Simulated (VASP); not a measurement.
# ZrC (P-6m2) in VASP: a series of runs

ZrC is run at these levels: r2SCAN; tasks: relaxation of shape and atoms at fixed volume.

Everything below comes from runs of VASP 6.6.1. Logs are shortened: lines on timing, memory, paths and dates and some standing lists are left out, and cuts for length are marked.

## 1. The cell of the first run

The structure is hexagonal, space group P-6m2 (No. 187). Conventional cell: a = 3.225 Å, b = 3.225 Å, c = 2.899 Å, α = 90.00°, β = 90.00°, γ = 120.00°. Zr (site symmetry -6m2) has 6 C at 2.36 Å and 2 Zr at 2.90 Å within 3.1 Å. C (site symmetry -6m2) has 6 Zr at 2.36 Å and 2 C at 2.90 Å within 3.1 Å.

## 2. Relaxation of shape and atoms at fixed volume, r2SCAN (13.05 Å³/atom)

POSCAR reads:

```
ZrC
1.0
    3.2247116067      0.0000000000      0.0000000000
   -1.6123558033      2.7926821713      0.0000000000
    0.0000000000      0.0000000000      2.8985637712
Zr C
1 1
Direct
    0.0000000000      0.0000000000      0.0000000000
    0.6666666667      0.3333333333      0.5000000000
```

INCAR.step1 reads:

```
SYSTEM = ZrC
ALGO     = Normal         ! electronic algorithm
EDIFF    = 1E-4           ! SCF threshold, eV
ENCUT    = 600            ! plane-wave cutoff, eV
GGA      = PE             ! functional
ISMEAR   = 0              ! smearing method
LASPH    = .True.         ! aspherical terms in the spheres
LCHARG   = .False.        ! write CHGCAR
LREAL    = .False.        ! projectors in reciprocal space
LWAVE    = .True.         ! write WAVECAR
NELM     = 60             ! most SCF steps
PREC     = Accurate       ! precision mode
SIGMA    = 0.05           ! smearing width, eV
```

INCAR.step2 reads:

```
SYSTEM = ZrC
ALGO     = Normal         ! electronic algorithm
EDIFF    = 1E-6           ! SCF threshold, eV
EDIFFG   = -0.01          ! ionic threshold
ENCUT    = 600            ! plane-wave cutoff, eV
IBRION   = 2              ! ionic algorithm
ISIF     = 4              ! what is computed and relaxed
ISMEAR   = 0              ! smearing method
ISTART   = 1            
LASPH    = .True.         ! aspherical terms in the spheres
LCHARG   = .False.        ! write CHGCAR
LMIXTAU  = .True.       
LREAL    = .False.        ! projectors in reciprocal space
LWAVE    = .False.        ! write WAVECAR
METAGGA  = R2SCAN         ! meta-GGA
NELM     = 60             ! most SCF steps
NSW      = 60             ! ionic steps
PREC     = Accurate       ! precision mode
SIGMA    = 0.05           ! smearing width, eV
```

KPOINTS reads:

```
k-points
0
Gamma
  12 12 12
  0 0 0
```

Potentials or basis: VASP PAW PBE potentials, release 64 (Zr_sv, C).

Launch:

```bash
> cat potpaw_PBE.64/Zr_sv/POTCAR potpaw_PBE.64/C/POTCAR > POTCAR
> cp INCAR.step1 INCAR
> mpirun -np 1 vasp_std > vasp.out
> cp INCAR.step2 INCAR
> mpirun -np 1 vasp_std > vasp.out
```

OUTCAR:

```text
SYSTEM = ZrC
   EDIFF = 1E-6
   EDIFFG = -0.01
   ENCUT = 600
   IBRION = 2
   ISIF = 4
   ISMEAR = 0
   ISTART = 1
   LASPH = .True.
   LREAL = .False.
   METAGGA = R2SCAN
   NELM = 60
   NSW = 60
   PREC = Accurate

 ion  position               nearest neighbor table
   1  0.000  0.000  0.000-   2 2.36   2 2.36   2 2.36   2 2.36   2 2.36   2 2.36
   2  0.667  0.333  0.500-   1 2.36   1 2.36   1 2.36   1 2.36   1 2.36   1 2.36

  LATTYP: Found a hexagonal cell.
 ALAT       =     3.2247116067
 C/A-ratio  =     0.8988598438

  Lattice vectors:

 A1 = (   3.2247116067,   0.0000000000,   0.0000000000)
 A2 = (  -1.6123558033,   2.7926821713,   0.0000000000)
 A3 = (   0.0000000000,   0.0000000000,   2.8985637712)

Analysis of symmetry for initial positions (statically):
=====================================================================
 Subroutine PRICEL returns:
 Original cell was already a primitive cell.

 Routine SETGRP: Setting up the symmetry group for a
 hexagonal supercell.

 Subroutine GETGRP returns: Found 12 space group operations
 (whereof 12 operations were pure point group operations)
 out of a pool of 24 trial point group operations.

The static configuration has the point symmetry D_3h.

Analysis of symmetry for dynamics (positions and initial velocities):
=====================================================================
 Subroutine PRICEL returns:
 Original cell was already a primitive cell.

 Routine SETGRP: Setting up the symmetry group for a
 hexagonal supercell.

 Subroutine GETGRP returns: Found 12 space group operations
 (whereof 12 operations were pure point group operations)
 out of a pool of 24 trial point group operations.

The dynamic configuration has the point symmetry D_3h.

 Subroutine INISYM returns: Found 12 space group operations
 (whereof 12 operations are pure point group operations),
 and found     1 'primitive' translations

----------------------------------------------------------------------------------------

                                     Primitive cell

  volume of cell :      26.1033

  direct lattice vectors                    reciprocal lattice vectors
     3.224711607  0.000000000  0.000000000     0.310105250  0.179039350  0.000000000
    -1.612355803  2.792682171  0.000000000     0.000000000  0.358078699  0.000000000
     0.000000000  0.000000000  2.898563771     0.000000000  0.000000000  0.344998447

  length of vectors
     3.224711607  3.224711607  2.898563771     0.358078699  0.358078699  0.344998447

  position of ions in fractional coordinates (direct lattice)
     0.000000000  0.000000000  0.000000000
     0.666666667  0.333333333  0.500000000

  ion indices of the primitive-cell ions
   primitive index   ion index
                 1           1
                 2           2

----------------------------------------------------------------------------------------

 KPOINTS: k-points

Automatic generation of k-mesh.
 Grid dimensions read from file:
 generate k-points for:   12   12   12

 Generating k-lattice:

  Cartesian coordinates                     Fractional coordinates (reciprocal lattice)
     0.025842104  0.014919946  0.000000000     0.083333333  0.000000000  0.000000000
     0.000000000  0.029839892  0.000000000     0.000000000  0.083333333  0.000000000
     0.000000000  0.000000000  0.028749871     0.000000000  0.000000000  0.083333333

  Length of vectors
     0.029839892  0.029839892  0.028749871

  Shift w.r.t. Gamma in fractional coordinates (k-lattice)
     0.000000000  0.000000000  0.000000000

 Subroutine IBZKPT returns following result:
 ===========================================

 Found    133 irreducible k-points:

 Following reciprocal coordinates:
            Coordinates               Weight
  0.000000  0.000000  0.000000      1.000000
  0.083333 -0.000000  0.000000      6.000000
  0.166667  0.000000  0.000000      6.000000
  0.250000  0.000000  0.000000      6.000000
  0.333333  0.000000  0.000000      6.000000
  0.416667  0.000000  0.000000      6.000000
[... 16 lines left out ...]
  0.250000  0.000000  0.083333     12.000000
  0.333333  0.000000  0.083333     12.000000
 [... further k-points ...]
   k-points           NKPTS =    133   k-points in BZ     NKDIM =    133   number of bands    NBANDS=     12
   number of dos      NEDOS =    301   number of ions     NIONS =      2
   total plane-waves  NPLWV =  18816
   dimension x,y,z NGX =    28 NGY =   28 NGZ =   24
   dimension x,y,z NGXF=    56 NGYF=   56 NGZF=   48
   ions per type =               1   1
   NGX,Y,Z   is equivalent  to a cutoff of  14.44, 14.44, 13.77 a.u.
   NGXF,Y,Z  is equivalent  to a cutoff of  28.87, 28.87, 27.53 a.u.
 SYSTEM =  ZrC
   PREC   = accura    normal or accurate (medium, high low for compatibility)
   ISTART =      1    job   : 0-new  1-cont  2-samecut
   ICHARG =      0    charge: 1-file 2-atom 10-const
   ISPIN  =      1    spin polarized calculation?
   LNONCOLLINEAR =      F non collinear calculations
   LSORBIT =      F    spin-orbit coupling
   LASPH  =      T    aspherical Exc in radial PAW
   ENCUT  =  600.0 eV  44.10 Ry    6.64 a.u.   6.44  6.44  5.79*2*pi/ulx,y,z
   NELM   =     60;   NELMIN=  2; NELMDL=  0     # of ELM steps
   EDIFF  = 0.1E-05   stopping-criterion for ELM
   LREAL  =      F    real-space projection
   EDIFFG = -.1E-01   stopping-criterion for IOM
   NSW    =     60    number of steps for IOM
   IBRION =      2    ionic relax: 0-MD 1-quasi-New 2-CG
   NFREE  =      1    steps in history (QN), initial steepest desc. (CG)
   ISIF   =      4    stress and relaxation
   ISYM   =      2    0-nonsym 1-usesym 2-fastsym
   POTIM  = 0.5000    time-step for ionic-motion
   TEBEG  =    0.0;   TEEND  =   0.0 temperature during run
   PSTRESS=    0.0 pullay stress
   NELECT =      16.0000    total number of electrons
   NUPDOWN=      -1.0000    fix difference up-down
   EMIN   =  10.00;   EMAX   =-10.00  energy-range for DOS
   EFERMI =   0.00;   METHOD = LEGACY
   ISMEAR =     0;   SIGMA  =   0.05  broadening in eV -4-tet -1-fermi 0-gaus
   EFERMI_NEDOS =   21; number of points for ismear=-14 and -15
   IALGO  =     38    algorithm
   IMIX   =      4    mixing-type and parameters
     AMIX     =   0.40;   BMIX     =  1.00
     AMIX_MAG =   1.60;   BMIX_MAG =  1.00
  volume/ion in A,a.u.               =      13.05        88.08
  Fermi-wavevector in a.u.,A,eV,Ry     =   1.390645  2.627939 26.312234  1.933895
  Thomas-Fermi vector in A             =   2.514561
   LORBIT       =      0    0 simple, 1 ext, 2 COOP (PROOUT), +10 PAW based schemes
   METAGGA = R2SCAN    functional components
   LHFCALC =     F    Hartree Fock is set to
   AEXX    =    0.0000 exact exchange contribution
   IVDW    =     0    specifies the selected vdW correction
   LEPSILON=     F    determine dielectric tensor
   LRPA    =     F    only Hartree local field effects (RPA)
 conjugate gradient relaxation of ions
 non-spin polarized calculation
 Gauss-broadening in eV      SIGMA  =   0.05
  energy-cutoff  :      600.00
  volume of cell :       26.10
 maximum number of plane-waves:       887
 NGX is ok and might be reduce to    28

--------------------------------------- Ionic step        1  -------------------------------------------

 number of electron      16.0000000 magnetization

 Free energy of the ion-electron system (eV)
  ---------------------------------------------------
  ext. energy  EPLUGINS =         0.00000000
  ---------------------------------------------------
  free energy    TOTEN  =       -33.17890313 eV

  energy without entropy =      -33.17826329  energy(sigma->0) =      -33.17858321

------------------------ aborting loop because EDIFF is reached ----------------------------------------

  FORCE on cell =-STRESS in cart. coord.  units (eV):
  Direction    XX          YY          ZZ          XY          YZ          ZX
  --------------------------------------------------------------------------------------
  -------------------------------------------------------------------------------------
  Total        1.3342180      1.3342180      1.5187013      0.0000000      0.0000000      0.0000000
  in kB       81.8921215     81.8921215     93.2154075      0.0000000      0.0000000      0.0000000
  external PRESSURE =      85.6665502 kB  Pullay stress =       0.0000000 kB
[... 57 lines left out ...]
  energy  without entropy=      -33.1784393214  energy(sigma->0) =      -33.17875595

--------------------------------------- Ionic step        3  -------------------------------------------

 number of electron      16.0000000 magnetization

 Free energy of the ion-electron system (eV)
  ---------------------------------------------------
  ext. energy  EPLUGINS =         0.00000000
  ---------------------------------------------------
  free energy    TOTEN  =       -33.17910127 eV

  energy without entropy =      -33.17847553  energy(sigma->0) =      -33.17878840

 E-fermi :   9.5039     XC(G=0): -12.8144

 val. band max:        9.4823285137   @ k =   0.5000   0.0000   0.0833
 cond. band min:       9.5166873366   @ k =   0.4167   0.0000   0.0833
 fundamental gap:      0.0343588229
 Fermi energy:         9.5039169881

 k-point     1 :       0.0000    0.0000    0.0000
  band No.  band energies     occupation
      1     -40.3324      2.00000
      2     -17.3995      2.00000
      3     -17.3995      2.00000
      4     -16.9905      2.00000
      5      -2.3401      2.00000
      6       7.7530      2.00000
      7       7.7530      2.00000
      8       8.2867      2.00000
      9      11.3441      0.00000
     10      15.2189      0.00000
     11      15.2189      0.00000
     12      15.5172      0.00000
[... 331 lines left out ...]
 k-point    24 :       0.3333    0.0000    0.0833
  band No.  band energies     occupation
      1     -40.2443      2.00000
      2     -18.0625      2.00000
      3     -17.5375      2.00000
      4     -16.9986      2.00000
      5      -0.7140      2.00000
      6       5.6402      2.00000
      7       8.6714      2.00000
      8       9.1617      2.00000
      9       9.5673      0.07311
     10      14.1918      0.00000
     11      14.7511      0.00000
     12      16.2069      0.00000

 [... further k-points ...]

------------------------ aborting loop because EDIFF is reached ----------------------------------------

  FORCE on cell =-STRESS in cart. coord.  units (eV):
  Direction    XX          YY          ZZ          XY          YZ          ZX
  --------------------------------------------------------------------------------------
  -------------------------------------------------------------------------------------
  Total        1.3723284      1.3723284      1.3802310      0.0000000      0.0000000      0.0000000
  in kB       84.2312767     84.2312767     84.7163250      0.0000000      0.0000000      0.0000000
  external PRESSURE =      84.3929594 kB  Pullay stress =       0.0000000 kB
[... 17 lines left out ...]
  FREE ENERGIE OF THE ION-ELECTRON SYSTEM (eV)
  ---------------------------------------------------
  free  energy   TOTEN  =       -33.1791012748 eV

  energy  without entropy=      -33.1784755262  energy(sigma->0) =      -33.17878840

 reached required accuracy - stopping structural energy minimisation
```

It took 6 min on 1 thread of Intel Xeon 8259CL, shared host; peak memory 0.2 GiB.

Results:

```yaml
Free_energy: -33.1791 eV
Energy_gained_by_relaxing: 0.1 meV/atom
Ionic_steps: 3
Pressure_after_relaxing: 8.4 GPa
Band_gap_on_the_k_mesh: zero (bands 8 and 9 overlap by 0.52 eV)
```

Step by step:
| step | energy change (eV) | largest force (eV/Å) | pressure (GPa) | volume (Å³) |
| --- | --- | --- | --- | --- |
| 1 | 0.0000 | 0.0000 | 8.57 | 26.10 |
| 2 | -0.0002 | 0.0000 | 8.43 | 26.10 |
| 3 | -0.0002 | 0.0000 | 8.44 | 26.10 |

Final structure:
```xyz
2
Lattice="3.2213 0.0000 0.0000 -1.6106 2.7897 0.0000 0.0000 0.0000 2.9048" Properties=species:S:1:pos:R:3 pbc="T T T"
Zr    0.0000    0.0000    0.0000
C     1.6106    0.9299    1.4524
```

Caveat: the PAW data sets were made with another functional, which shifts forces and pressure a little.

## 3. Relaxation of shape and atoms at fixed volume, r2SCAN (13.32 Å³/atom)

This run uses another cell than the first one, of 13.32 Å³/atom.

POSCAR reads:

```
ZrC
1.0
    3.2509529166      0.0000000000      0.0000000000
   -1.6254764583      2.8154078123      0.0000000000
    0.0000000000      0.0000000000      2.9113747059
Zr C
1 1
Direct
    0.0000000000      0.0000000000      0.0000000000
    0.6666666667      0.3333333333      0.5000000000
```

INCAR.step1 reads:

```
  PREC = Accurate
  ENCUT = 600
  ISMEAR = 0
  SIGMA = 0.05
  LREAL = F
  LASPH = T
  NELM = 100
  GGA = PE
  ALGO = Normal
  EDIFF = 1E-4
  LWAVE = T
  LCHARG = F
```

INCAR.step2 reads:

```
  PREC = Accurate
  ENCUT = 600
  EDIFF = 1E-6
  ISMEAR = 0
  SIGMA = 0.05
  LREAL = F
  LASPH = T
  NELM = 100
  ALGO = Normal
  ISIF = 4
  LWAVE = F
  LCHARG = F
  METAGGA = R2SCAN
  LMIXTAU = T
  IBRION = 2
  NSW = 60
  EDIFFG = -0.01
  ISTART = 1
```

KPOINTS reads:

```
regular mesh
0
Gamma
  12 12 12
```

Potentials or basis: VASP PAW PBE potentials, release 64 (Zr_sv, C).

Launch:

```bash
> cat potpaw_PBE.64/Zr_sv/POTCAR potpaw_PBE.64/C/POTCAR > POTCAR
> cp INCAR.step1 INCAR
> mpirun -np 1 vasp_std > vasp.out
> cp INCAR.step2 INCAR
> mpirun -np 1 vasp_std > vasp.out
```

Run time: 7.5 min. Hardware: 1 thread of Intel Xeon 8259CL, shared host; peak memory 0.2 GiB.

The run converged. Its results:

```
Free energy               : -33.2006 eV
Energy gained by relaxing : 0.1 meV/atom
Ionic steps               : 3
Pressure after relaxing   : 4.0 GPa
Band gap on the k mesh    : zero (bands 8 and 9 overlap by 0.44 eV)
```

The path:
```
step  energy change (eV)  largest force (eV/Å)  pressure (GPa)  volume (Å³)
   1              0.0000                0.0000            4.19        26.65
   2             -0.0002                0.0000            4.01        26.65
   3             -0.0003                0.0000            4.04        26.65
```

Final structure:
```
Zr C
1.0
     3.24695    0.00000    0.00000
    -1.62347    2.81194    0.00000
     0.00000    0.00000    2.91856
Zr C
1 1
Direct
  0.00000 0.00000 0.00000
  0.66667 0.33333 0.50000
```

Levels at points of the mesh, in eV from the Fermi level:
```
           k point  band 5  band 6  band 7  band 8  band 9  band 10  band 11  band 12
(0.00, 0.00, 0.00)  -11.78   -1.73   -1.73   -1.18    1.82     5.58     5.58     5.85
(0.50, 0.00, 0.00)   -9.72   -4.28   -0.74   -0.63    0.32     4.94     5.54     5.73
(0.00, 0.00, 0.50)   -8.78   -5.21   -0.67   -0.67    1.89     1.89     5.12     5.12
(0.50, 0.00, 0.50)   -9.80   -3.82   -2.51   -2.22    2.38     5.77     7.07     7.30
```

Caveat: the PAW data sets were made with another functional, which shifts forces and pressure a little.

## 4. Relaxation of shape and atoms at fixed volume, r2SCAN

This run uses another cell than the first one, of 13.58 Å³/atom.

POSCAR reads:

```
ZrC
1.0
    3.2631702359      0.0000000000      0.0000000000
   -1.6315851180      2.8259883211      0.0000000000
    0.0000000000      0.0000000000      2.9461002036
Zr C
1 1
Direct
    0.0000000000      0.0000000000      0.0000000000
    0.6666666667      0.3333333333      0.5000000000
```

INCAR.step1 reads:

```
SYSTEM = ZrC
PREC     = Accurate       ! precision mode
ENCUT    = 600            ! plane-wave cutoff, eV
ISMEAR   = 0              ! smearing method
SIGMA    = 0.05           ! smearing width, eV
LREAL    = .False.        ! projectors in reciprocal space
LASPH    = .True.         ! aspherical terms in the spheres
NELM     = 80             ! most SCF steps
GGA      = PE             ! functional
ALGO     = Normal         ! electronic algorithm
EDIFF    = 1E-4           ! SCF threshold, eV
LWAVE    = .True.         ! write WAVECAR
LCHARG   = .False.        ! write CHGCAR
```

INCAR.step2 reads:

```
SYSTEM = ZrC
PREC     = Accurate       ! precision mode
ENCUT    = 600            ! plane-wave cutoff, eV
EDIFF    = 1E-7           ! SCF threshold, eV
ISMEAR   = 0              ! smearing method
SIGMA    = 0.05           ! smearing width, eV
LREAL    = .False.        ! projectors in reciprocal space
LASPH    = .True.         ! aspherical terms in the spheres
NELM     = 80             ! most SCF steps
ALGO     = Normal         ! electronic algorithm
ISIF     = 4              ! what is computed and relaxed
LWAVE    = .False.        ! write WAVECAR
LCHARG   = .False.        ! write CHGCAR
METAGGA  = R2SCAN         ! meta-GGA
LMIXTAU  = .True.       
IBRION   = 2              ! ionic algorithm
NSW      = 60             ! ionic steps
EDIFFG   = -0.02          ! ionic threshold
ISTART   = 1
```

KPOINTS reads:

```
Automatic mesh
0
Gamma
  12 12 12
  0 0 0
```

Launch:

```bash
> cat potpaw_PBE.64/Zr_sv/POTCAR potpaw_PBE.64/C/POTCAR > POTCAR
> cp INCAR.step1 INCAR
> mpirun -np 1 vasp_std > vasp.out
> cp INCAR.step2 INCAR
> mpirun -np 1 vasp_std > vasp.out
```

Wall time 9.7 min (1 thread of Intel Xeon 8259CL, shared host); peak memory 0.21 GiB.

Results (log left out):

* Free energy: -33.2080 eV
* Energy gained by relaxing: 0.5 meV/atom
* Ionic steps: 3
* Pressure after relaxing: 0.3 GPa
* Band gap on the k mesh: zero (bands 8 and 9 overlap by 0.35 eV)

The path:
```tsv
step	energy change (eV)	largest force (eV/Å)	pressure (GPa)	volume (Å³)
1	0.0000	0.0000	-0.01	27.17
2	-0.0009	0.0000	0.34	27.17
3	-0.0011	0.0000	0.25	27.17
```

Final structure:
```
CELL_PARAMETERS angstrom
3.27139 0.00000 0.00000
-1.63569 2.83310 0.00000
0.00000 0.00000 2.93132
ATOMIC_POSITIONS crystal
Zr 0.00000 0.00000 0.00000
C 0.66667 0.33333 0.50000
```

Levels at points of the mesh, in eV from the Fermi level:
| k point | band 5 | band 6 | band 7 | band 8 | band 9 | band 10 | band 11 | band 12 |
| --- | --- | --- | --- | --- | --- | --- | --- | --- |
| (0.00, 0.00, 0.00) | -11.72 | -1.71 | -1.71 | -1.14 | 1.81 | 5.47 | 5.47 | 5.71 |
| (0.50, 0.00, 0.00) | -9.71 | -4.24 | -0.72 | -0.58 | 0.28 | 4.85 | 5.39 | 5.59 |
| (0.00, 0.00, 0.50) | -8.80 | -5.16 | -0.67 | -0.67 | 1.87 | 1.87 | 5.03 | 5.03 |
| (0.50, 0.00, 0.50) | -9.73 | -3.77 | -2.47 | -2.21 | 2.32 | 5.62 | 6.88 | 7.13 |

Caveat: the PAW data sets were made with another functional, which shifts forces and pressure a little.

## 5. Overview

```csv
cell,gap on the mesh (eV),pressure (GPa)
"relaxed from a = 3.225, b = 3.225, c = 2.899 Å, angles 90.0, 90.0, 120.0°, 2 atoms",none,8.4
"relaxed from a = 3.251, b = 3.251, c = 2.911 Å, angles 90.0, 90.0, 120.0°, 2 atoms",none,4.0
"relaxed from a = 3.263, b = 3.263, c = 2.946 Å, angles 90.0, 90.0, 120.0°, 2 atoms",none,0.3
```

Alike in all rows: task relaxation of shape and atoms at fixed volume; level r2SCAN; potentials or basis VASP PAW PBE potentials, release 64 (Zr_sv, C); no spin polarisation; k mesh 12 × 12 × 12; cutoff (eV) 600; smearing gaussian 0.05 eV.

Caveats: the PAW data sets were made with another functional, which shifts forces and pressure a little.

Total energies depend on the potentials used, so only differences within one code and one set of settings carry meaning.

The gap in the log of VASP goes by the Fermi energy; the results here count the filled bands.